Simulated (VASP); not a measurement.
# ErBe3Pd (P4/mmm) in VASP: single point with PBE

Aim: the single point of ErBe3Pd with PBE.

Everything below comes from runs of VASP 6.6.1. Logs are shortened: lines on timing, memory, paths and dates and some standing lists are left out, and cuts for length are marked.

## 1. The cell of the first run

It takes space group P4/mmm (No. 123, tetragonal). The conventional cell has a = 3.611 Å, b = 3.611 Å, c = 5.370 Å, α = 90.00°, β = 90.00°, γ = 90.00°. Er (site symmetry 4/mmm) has 4 Pd at 2.55 Å and 8 Be at 3.24 Å within 3.4 Å. Be (site symmetry mmm) has 2 Be at 1.81 Å within 2.4 Å. Be (site symmetry 4/mmm) has 4 Be at 1.81 Å within 2.4 Å. Within 3.4 Å of Pd (site symmetry 4/mmm) lie 4 Er at 2.55 Å and 10 Be at 2.68 to 3.24 Å.

The cell was generated, and may not be a known phase.

## 2. Single point, PBE

INCAR

```
PREC     = Accurate       # precision mode
ENCUT    = 690            # plane-wave cutoff, eV
EDIFF    = 1E-6           # SCF threshold, eV
ISMEAR   = 0              # smearing method
SIGMA    = 0.1            # smearing width, eV
LREAL    = False          # projectors in reciprocal space
LASPH    = True           # aspherical terms in the spheres
NELM     = 300            # most SCF steps
ALGO     = All            # electronic algorithm
ISIF     = 2              # what is computed and relaxed
LWAVE    = False          # write WAVECAR
LCHARG   = False          # write CHGCAR
GGA      = PE             # functional
NBANDS   = 27             # bands
GGA_COMPAT= False        
LMAXMIX  = 6              # l up to which the mixer works
ISEARCH  = 1            
KPAR     = 4
```

KPOINTS

```
Automatic mesh
0
Gamma
  6 6 4
```

POSCAR

```
ErBe3Pd
1.0
    3.6106151200      0.0000000000      0.0000000000
    0.0000000000      3.6106151200      0.0000000000
    0.0000000000      0.0000000000      5.3699810200
Er Be Pd
1 3 1
Direct
    0.5000000000      0.5000000000      0.5000000000
    0.5000000000      0.0000000000      0.0000000000
    0.0000000000      0.5000000000      0.0000000000
    0.0000000000      0.0000000000      0.0000000000
    0.0000000000      0.0000000000      0.5000000000
```

Potentials or basis: VASP PAW PBE potentials, release 64 (Er, Be, Pd).

Launch:

```
> cat potpaw_PBE.64/Er/POTCAR potpaw_PBE.64/Be/POTCAR potpaw_PBE.64/Pd/POTCAR > POTCAR
> mpirun -np 4 vasp_std > vasp.out
```

OUTCAR:

```text
PREC = Accurate
   ENCUT = 690
   EDIFF = 1E-6
   ISMEAR = 0
   LREAL = False
   LASPH = True
   NELM = 300
   ISIF = 2
   GGA = PE

 ion  position               nearest neighbor table
   1  0.500  0.500  0.500-   5 2.55   5 2.55   5 2.55   5 2.55
   2  0.500  0.000  0.000-   4 1.81   4 1.81
   3  0.000  0.500  0.000-   4 1.81   4 1.81
   4  0.000  0.000  0.000-   2 1.81   3 1.81   3 1.81   2 1.81   5 2.68   5 2.68
   5  0.000  0.000  0.500-   1 2.55   1 2.55   1 2.55   1 2.55   4 2.68   4 2.68

  LATTYP: Found a simple tetragonal cell.
 ALAT       =     3.6106151200
 C/A-ratio  =     1.4872759465

  Lattice vectors:

 A1 = (   3.6106151200,   0.0000000000,   0.0000000000)
 A2 = (   0.0000000000,   3.6106151200,   0.0000000000)
 A3 = (   0.0000000000,   0.0000000000,   5.3699810200)

Analysis of symmetry for initial positions (statically):
=====================================================================
 Subroutine PRICEL returns:
 Original cell was already a primitive cell.

 Routine SETGRP: Setting up the symmetry group for a
 simple tetragonal supercell.

 Subroutine GETGRP returns: Found 16 space group operations
 (whereof 16 operations were pure point group operations)
 out of a pool of 16 trial point group operations.

The static configuration has the point symmetry D_4h.

Analysis of symmetry for dynamics (positions and initial velocities):
=====================================================================
 Subroutine PRICEL returns:
 Original cell was already a primitive cell.

 Routine SETGRP: Setting up the symmetry group for a
 simple tetragonal supercell.

 Subroutine GETGRP returns: Found 16 space group operations
 (whereof 16 operations were pure point group operations)
 out of a pool of 16 trial point group operations.

The dynamic configuration has the point symmetry D_4h.

 Subroutine INISYM returns: Found 16 space group operations
 (whereof 16 operations are pure point group operations),
 and found     1 'primitive' translations

----------------------------------------------------------------------------------------

                                     Primitive cell

  volume of cell :      70.0060

  direct lattice vectors                    reciprocal lattice vectors
     3.610615120  0.000000000  0.000000000     0.276961118  0.000000000  0.000000000
     0.000000000  3.610615120  0.000000000     0.000000000  0.276961118  0.000000000
     0.000000000  0.000000000  5.369981020     0.000000000  0.000000000  0.186220397

  length of vectors
     3.610615120  3.610615120  5.369981020     0.276961118  0.276961118  0.186220397

  position of ions in fractional coordinates (direct lattice)
     0.500000000  0.500000000  0.500000000
     0.500000000  0.000000000  0.000000000
     0.000000000  0.500000000  0.000000000
     0.000000000  0.000000000  0.000000000
     0.000000000  0.000000000  0.500000000

  ion indices of the primitive-cell ions
   primitive index   ion index
                 1           1
                 2           2
                 3           3
                 4           4
                 5           5

----------------------------------------------------------------------------------------

 KPOINTS: Automatic mesh

Automatic generation of k-mesh.
 Grid dimensions read from file:
 generate k-points for:    6    6    4

 Generating k-lattice:

  Cartesian coordinates                     Fractional coordinates (reciprocal lattice)
     0.046160186  0.000000000  0.000000000     0.166666667  0.000000000  0.000000000
     0.000000000  0.046160186  0.000000000     0.000000000  0.166666667  0.000000000
     0.000000000  0.000000000  0.046555099     0.000000000  0.000000000  0.250000000

  Length of vectors
     0.046160186  0.046160186  0.046555099

  Shift w.r.t. Gamma in fractional coordinates (k-lattice)
     0.000000000  0.000000000  0.000000000

 Subroutine IBZKPT returns following result:
 ===========================================

 Found     30 irreducible k-points:

 Following reciprocal coordinates:
            Coordinates               Weight
  0.000000  0.000000  0.000000      1.000000
  0.166667  0.000000  0.000000      4.000000
  0.333333  0.000000  0.000000      4.000000
  0.500000  0.000000  0.000000      2.000000
  0.166667  0.166667  0.000000      4.000000
  0.333333  0.166667  0.000000      8.000000
[... 16 lines left out ...]
  0.333333  0.000000  0.500000      4.000000
  0.500000  0.000000  0.500000      2.000000
 [... further k-points ...]
   k-points           NKPTS =     30   k-points in BZ     NKDIM =     30   number of bands    NBANDS=     27
   number of dos      NEDOS =    301   number of ions     NIONS =      5
   total plane-waves  NPLWV =  49152
   dimension x,y,z NGX =    32 NGY =   32 NGZ =   48
   dimension x,y,z NGXF=    64 NGYF=   64 NGZF=   96
   ions per type =               1   3   1
   NGX,Y,Z   is equivalent  to a cutoff of  14.73, 14.73, 14.86 a.u.
   NGXF,Y,Z  is equivalent  to a cutoff of  29.47, 29.47, 29.72 a.u.
 SYSTEM =  unknown system
   PREC   = accura    normal or accurate (medium, high low for compatibility)
   ISTART =      0    job   : 0-new  1-cont  2-samecut
   ICHARG =      2    charge: 1-file 2-atom 10-const
   ISPIN  =      1    spin polarized calculation?
   LNONCOLLINEAR =      F non collinear calculations
   LSORBIT =      F    spin-orbit coupling
   LASPH  =      T    aspherical Exc in radial PAW
   ENCUT  =  690.0 eV  50.71 Ry    7.12 a.u.   7.73  7.73 11.50*2*pi/ulx,y,z
   NELM   =    300;   NELMIN=  2; NELMDL= -5     # of ELM steps
   EDIFF  = 0.1E-05   stopping-criterion for ELM
   LREAL  =      F    real-space projection
   EDIFFG = 0.1E-04   stopping-criterion for IOM
   NSW    =      0    number of steps for IOM
   IBRION =     -1    ionic relax: 0-MD 1-quasi-New 2-CG
   NFREE  =      0    steps in history (QN), initial steepest desc. (CG)
   ISIF   =      2    stress and relaxation
   ISYM   =      2    0-nonsym 1-usesym 2-fastsym
   POTIM  = 0.5000    time-step for ionic-motion
   TEBEG  =    0.0;   TEEND  =   0.0 temperature during run
   PSTRESS=    0.0 pullay stress
   NELECT =      38.0000    total number of electrons
   NUPDOWN=      -1.0000    fix difference up-down
   EMIN   =  10.00;   EMAX   =-10.00  energy-range for DOS
   EFERMI =   0.00;   METHOD = LEGACY
   ISMEAR =     0;   SIGMA  =   0.10  broadening in eV -4-tet -1-fermi 0-gaus
   EFERMI_NEDOS =   21; number of points for ismear=-14 and -15
   IALGO  =     58    algorithm
   IMIX   =      4    mixing-type and parameters
     AMIX     =   0.40;   BMIX     =  1.00
     AMIX_MAG =   1.60;   BMIX_MAG =  1.00
  volume/ion in A,a.u.               =      14.00        94.48
  Fermi-wavevector in a.u.,A,eV,Ry     =   1.335440  2.523615 24.264623  1.783399
  Thomas-Fermi vector in A             =   2.464144
   LORBIT       =      0    0 simple, 1 ext, 2 COOP (PROOUT), +10 PAW based schemes
   GGA     = PE    functional components
   LHFCALC =     F    Hartree Fock is set to
   AEXX    =    0.0000 exact exchange contribution
   IVDW    =     0    specifies the selected vdW correction
   LEPSILON=     F    determine dielectric tensor
   LRPA    =     F    only Hartree local field effects (RPA)
 non-spin polarized calculation
 Gauss-broadening in eV      SIGMA  =   0.10
  energy-cutoff  :      690.00
  volume of cell :       70.01
 maximum number of plane-waves:      2908
 NGX is ok and might be reduce to    32

 number of electron      37.9999998 magnetization

 Free energy of the ion-electron system (eV)
  ---------------------------------------------------
  ext. energy  EPLUGINS =         0.00000000
  ---------------------------------------------------
  free energy    TOTEN  =       -17.57183067 eV

  energy without entropy =      -17.40403817  energy(sigma->0) =      -17.48793442

 E-fermi :   4.9491     XC(G=0): -10.8658

 val. band max:        4.9542607698   @ k =   0.3333   0.1667   0.5000
 cond. band min:       4.9572243452   @ k =   0.3333   0.1667   0.0000
 fundamental gap:      0.0029635754
 Fermi energy:         4.9491233613

 k-point     1 :       0.0000    0.0000    0.0000
  band No.  band energies     occupation
      1     -43.0087      2.00000
      2     -17.3690      2.00000
      3     -17.3690      2.00000
      4     -17.3283      2.00000
      5      -2.6181      2.00000
      6      -0.5627      2.00000
[... 19 lines left out ...]
     26      10.8680      0.00000
     27      12.3299      0.00000

 k-point     2 :       0.1667    0.0000    0.0000
  band No.  band energies     occupation
      1     -43.0034      2.00000
      2     -17.4798      2.00000
      3     -17.3954      2.00000
      4     -17.3216      2.00000
      5      -2.3266      2.00000
      6      -0.2529      2.00000
[... 19 lines left out ...]
     26      11.7701      0.00000
     27      12.3476      0.00000

 k-point     3 :       0.3333    0.0000    0.0000
  band No.  band energies     occupation
      1     -42.9928      2.00000
      2     -17.6928      2.00000
      3     -17.4475      2.00000
      4     -17.3082      2.00000
      5      -1.5508      2.00000
      6       0.4057      2.00000
[... 19 lines left out ...]
     26      10.0417      0.00000
     27      10.4145      0.00000

 k-point     4 :       0.5000    0.0000    0.0000
  band No.  band energies     occupation
      1     -42.9876      2.00000
      2     -17.7954      2.00000
      3     -17.4733      2.00000
      4     -17.3014      2.00000
      5      -0.7111      2.00000
      6       0.0019      2.00000
[... 19 lines left out ...]
     26       9.7611      0.00000
     27      10.1575      0.00000
[... 516 lines left out ...]
      4     -17.3272      2.00000
      5      -1.4623      2.00000
      6      -0.2486      2.00000
[... 19 lines left out ...]
     26      11.0635      0.00000
     27      11.4173      0.00000

 k-point    23 :       0.3333    0.0000    0.5000
  band No.  band energies     occupation
      1     -42.9928      2.00000
      2     -17.6923      2.00000
      3     -17.4472      2.00000
      4     -17.3135      2.00000
      5      -0.9374      2.00000
      6       0.4853      2.00000
[... 19 lines left out ...]
     26      10.7648      0.00000
     27      11.1610      0.00000

 k-point    24 :       0.5000    0.0000    0.5000
  band No.  band energies     occupation
      1     -42.9875      2.00000
      2     -17.7949      2.00000
      3     -17.4730      2.00000
      4     -17.3066      2.00000
      5      -0.2887      2.00000
      6       0.0361      2.00000
[... 19 lines left out ...]
     26      11.3971      0.00000
     27      11.6479      0.00000

 [... further k-points ...]

------------------------ aborting loop because EDIFF is reached ----------------------------------------

  FORCE on cell =-STRESS in cart. coord.  units (eV):
  Direction    XX          YY          ZZ          XY          YZ          ZX
  --------------------------------------------------------------------------------------
  -------------------------------------------------------------------------------------
  Total       15.1816725     15.1816725     -8.2827457      0.0000000     -0.0000000      0.0000000
  in kB      347.4521934    347.4521934   -189.5613379      0.0000000     -0.0000000      0.0000000
  external PRESSURE =     168.4476829 kB  Pullay stress =       0.0000000 kB

 VOLUME and BASIS-vectors are now :
 -----------------------------------------------------------------------------
  energy-cutoff  :      690.00
  volume of cell :       70.01
      direct lattice vectors                 reciprocal lattice vectors
     3.610615120  0.000000000  0.000000000     0.276961118  0.000000000  0.000000000
     0.000000000  3.610615120  0.000000000     0.000000000  0.276961118  0.000000000
     0.000000000  0.000000000  5.369981020     0.000000000  0.000000000  0.186220397

 POSITION                                       TOTAL-FORCE (eV/Angst)
 -----------------------------------------------------------------------------------
      1.80531      1.80531      2.68499         0.000000      0.000000      0.000000
      1.80531      0.00000      0.00000         0.000000      0.000000      0.000000
      0.00000      1.80531      0.00000         0.000000      0.000000      0.000000
      0.00000      0.00000      0.00000         0.000000      0.000000      0.000000
      0.00000      0.00000      2.68499         0.000000      0.000000      0.000000
 -----------------------------------------------------------------------------------
    total drift:                                0.000000      0.000000     -0.000000

  FREE ENERGIE OF THE ION-ELECTRON SYSTEM (eV)
  ---------------------------------------------------
  free  energy   TOTEN  =       -17.5718306732 eV

  energy  without entropy=      -17.4040530891  energy(sigma->0) =      -17.48794188
```

It took 2.5 min on 4 MPI ranks of Intel Xeon Platinum 8375C at 2.90GHz (Ice Lake), shared host; peak memory 0.35 GiB.

What came out:

```
Free energy            : -17.5718 eV
Pressure               : 16.8 GPa
Band gap on the k mesh : zero (bands 19 and 20 overlap by 0.17 eV)
```

Stress tensor (GPa, compression positive):
```
 34.75   0.00   0.00
  0.00  34.75   0.00
  0.00   0.00 -18.96
```

Caveat: the stress differs along the axes, from -19 to 35 GPa; spin-orbit coupling is left out, which moves the levels of the heavy elements; semilocal functionals describe open f shells poorly, which spoils levels, moments and volumes. Spin polarisation is off, so any magnetic state and its effect on volume and gap are missing.
